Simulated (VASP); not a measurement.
Input of a VASP 6.6.1 run:

The input INCAR:

```
PREC     = Accurate       # precision mode
ENCUT    = 520            # plane-wave cutoff, eV
EDIFF    = 1E-6           # SCF threshold, eV
ISMEAR   = -1             # smearing method
SIGMA    = 0.01           # smearing width, eV
LREAL    = Auto         
LASPH    = T              # aspherical terms in the spheres
NELM     = 120            # most SCF steps
ALGO     = Normal         # electronic algorithm
ISIF     = 2              # what is computed and relaxed
LWAVE    = F              # write WAVECAR
LCHARG   = F              # write CHGCAR
GGA      = PE             # functional
NBANDS   = 90             # bands
NELECT   = 136.0        
GGA_COMPAT= F
```

File KPOINTS:

```
Automatic mesh
0
Gamma
  1 1 1
  0.25 0.25 0.25
```

File POSCAR:

```
Al16N16F
1.0
    6.2595139100      0.0000000600      0.0000000000
   -3.1297570100      5.4208980300      0.0000000000
    0.0000000000      0.0000000000     10.0348065900
Al N F
16 16 1
Direct
    0.3279579037      0.1646166328      0.2451765241
    0.1661431173      0.3312497265      0.5009139892
    0.3350338285      0.1677404694      0.7528960257
    0.1691402915      0.3379294316      1.0072615660
    0.3349454797      0.6674840515      0.2672143181
    0.1661329285      0.8361142314      0.5006647567
    0.3347203346      0.6676705520      0.7481735630
    0.1686657763      0.8339103530      1.0075456771
    0.8364884466      0.1659391018      0.2463039998
    0.6675295753      0.3347817926      0.4974551283
    0.8345785662      0.1677661053      0.7525418584
    0.6675928251      0.3348769798      1.0009356842
    0.8377238417      0.6743159398      0.2451900770
    0.6710802609      0.8361902280      0.5008992406
    0.8346531042      0.6673501198      0.7528798819
    0.6646061590      0.8332836986      1.0072636587
    0.3322347987      0.1684259647      0.4387508579
    0.1847464837      0.3658246250      0.1989619812
    0.3359389436      0.1709805229      0.9407126999
    0.1678513218      0.3302827281      0.6905809233
    0.3334294576      0.6688194391      0.4532548743
    0.1849807851      0.8175787415      0.1987417477
    0.3328961966      0.6695862862      0.9365026536
    0.1677895308      0.8344973406      0.6903800226
    0.8334341907      0.1689603724      0.4398684679
    0.6688053886      0.3334903091      0.1904801037
    0.8320558827      0.1701229104      0.9407997967
    0.6691079468      0.3332503120      0.6887767032
    0.8336456902      0.6699247855      0.4387472704
    0.6366134031      0.8175195212      0.1989538096
    0.8317047575      0.6665423201      0.9407066210
    0.6720170062      0.8344768588      0.6905506287
    0.0034619558     -0.0011431686      0.1235781665
```

Potentials or basis: VASP PAW PBE potentials, release 64 (Al, N, F).

The run is started by

```bash
$ cat potpaw_PBE.64/Al/POTCAR potpaw_PBE.64/N/POTCAR potpaw_PBE.64/F/POTCAR > POTCAR
$ mpirun -np 1 vasp_std > vasp.out
```

Problem. Estimate the largest force.

Solution. 3.615 eV/Å.

Forces in eV/Å, atoms in the order of the input:
```
Al   0.138 -0.028  0.195
Al  -0.105  0.084  0.079
Al   0.137 -0.054 -0.011
Al  -0.107 -0.208  0.131
Al   0.066 -0.040  0.173
Al  -0.120  0.062  0.063
Al   0.106 -0.063  0.168
Al  -0.316  0.182  0.132
Al   0.135 -0.083  0.155
Al  -0.150  0.083  0.097
Al   0.086 -0.048  0.040
Al  -0.086  0.049 -0.096
Al   0.097 -0.101  0.190
Al  -0.133  0.048  0.079
Al   0.114 -0.090 -0.008
Al   0.126  0.191  0.135
N    0.190 -0.076  0.120
N   -0.155 -0.361  0.494
N    0.259 -0.018 -0.090
N   -0.171  0.122  0.034
N    0.175 -0.097  0.100
N   -0.268  0.146  0.608
N    0.159 -0.092  0.303
N   -0.166  0.101  0.062
N    0.173 -0.105  0.000
N   -0.213  0.126  0.012
N    0.063 -0.023 -0.083
N   -0.159  0.091 -0.044
N    0.177 -0.117  0.120
N    0.223  0.316  0.500
N    0.131 -0.219 -0.091
N   -0.186  0.088  0.037
F   -0.220  0.133 -3.605
```

Caveat: the k points lie up to 0.58 Å⁻¹ apart; the cell carries a net charge on a neutralising background, which shifts energy and pressure.

Run time: the PBE single point behind this (33 atoms in its input) took 3.5 min on one MPI rank of Intel Xeon (Emerald Rapids). The host was shared with other jobs, which can slow a run.
